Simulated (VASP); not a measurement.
**Ag4Hg2S3 (a cell with a defect): single point with PBE**

The system is Ag4Hg2S3 (a cell with a defect).

```
Ag Hg S
1.0
     4.10535   -0.03153    0.00433
    -0.06248    8.11629    0.01104
    -1.96222    0.02379    6.42024
Ag Hg S
4 2 3
Direct
  0.63405 0.15397 0.42093
  0.32727 0.66275 0.06575
  0.37988 0.84367 0.59665
  0.67100 0.35426 0.92319
  0.97146 0.98650 0.01111
  0.01481 0.50216 0.50914
  0.20527 0.38463 0.23870
  0.78928 0.88119 0.25549
  0.18903 0.12639 0.72982
```

```yaml
Program: VASP 6.6.1
Task: single point
Functional: PBE
Potentials_or_basis: VASP PAW PBE potentials, release 64 (Ag, Hg, S)
Cutoff: 400 eV
k_mesh: 4 × 2 × 3
Occupations: fermi-dirac, width 0.1 eV
Spin: no spin polarisation
Dipole_correction: no
Further_INCAR_settings: ALGO = Normal; EDIFF = 1e-06; NBANDS = 53
```

```json
{"Pressure": "-0.6 GPa", "Largest force": "4.574 eV/Å", "Band gap on the k mesh": "0.03 eV"}
```

Forces in eV/Å, atoms in the order of the input:
```
Ag  -0.060  0.214 -0.017
Ag   0.229 -0.448 -0.054
Ag  -0.441 -0.112  0.135
Ag  -0.127 -0.119 -0.031
Hg   2.406  1.988 -3.344
Hg  -0.640  1.071  1.787
S    0.835 -0.568 -1.539
S   -2.128 -1.656  2.534
S   -0.075 -0.370  0.529
```

Stress tensor (GPa, compression positive):
```
-0.26 -0.28 -3.51
-0.28 -2.40 -0.72
-3.51 -0.72  0.81
```

Levels at points of the mesh, in eV from the valence-band top:
```
           k point  band 39  band 40  band 41  band 42  band 43  band 44  band 45  band 46  band 47  band 48
(0.00, 0.00, 0.00)    -1.91    -1.45    -1.23    -0.77    -0.60     1.29     1.52     1.93     2.16     3.58
(0.50, 0.00, 0.00)    -2.19    -1.47    -1.22    -1.04    -0.26     0.74     1.67     1.98     2.64     2.74
(0.00, 0.50, 0.00)    -1.75    -1.34    -1.00    -0.78    -0.57     0.03     2.01     2.65     3.07     3.18
(0.50, 0.50, 0.00)    -1.91    -1.42    -1.30    -0.96    -0.23     0.82     1.13     1.93     2.27     3.16
```

Wall time 4 min on 1 thread of Intel Xeon 8259CL (shared host), peak memory 0.3 GiB.

Caveat: the smearing spreads over this small gap; spin-orbit coupling is left out, which moves the levels of the heavy elements.
